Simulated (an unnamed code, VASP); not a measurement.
# KGeIr in VASP and in the unnamed code

```
K Ge Ir
1.0
     4.73787    0.00000    0.00000
     0.00000    4.73787    0.00000
     0.00000    0.00000   28.85694
K Ge Ir
1 1 1
Direct
  0.00000 0.00000 0.27603
  0.50000 0.50000 0.34375
  0.50000 0.50000 0.26826
```

Alike in both runs: functional PBE; k mesh 4 × 4 × 1; occupations gaussian, width 0.1 eV; no spin polarisation.

The unnamed code relaxed the structure, and its values are those at the end. VASP's run is a single point on that final structure, the one shown.

```csv
,VASP,unnamed code
version,VASP 6.6.1,unnamed code
potentials or method,"VASP PAW PBE potentials, release 64 (K_sv, Ge_d, Ir)","scalar-relativistic, plane waves, PAW"
plane-wave cutoff (eV),410,420
valence electrons in the cell,32,40
```

|  | VASP | unnamed code | unnamed code less VASP |
| --- | --- | --- | --- |
| gap on the k mesh at the Fermi level (eV) | 0.10 | 0.14 | +0.037 |
| least direct gap on the mesh (eV) | 0.18 | 0.21 | +0.030 |
| rms of the force components (eV/Å) | 0.062 | 0.009 | -0.0540 |

VASP's potentials hold 32 valence electrons a cell and the unnamed code's 40, so a difference there can come from the potentials and not from the codes. The unnamed code's warnings: slab cell height set.

Spin-orbit coupling is off throughout.

Time and hardware:

- unnamed code: 87 s of wall time on 1 thread of an Arm Neoverse V2, started by `dft run input.yaml --threads 1 --pin off --max-ram 2048MiB --backend cpu --events-out ev --progress --plain --runs-dir out`.

Each run was timed once on a shared host, so it is rough. The unnamed code's time covers its whole relaxation, of 9 steps. The unnamed code was a development build.
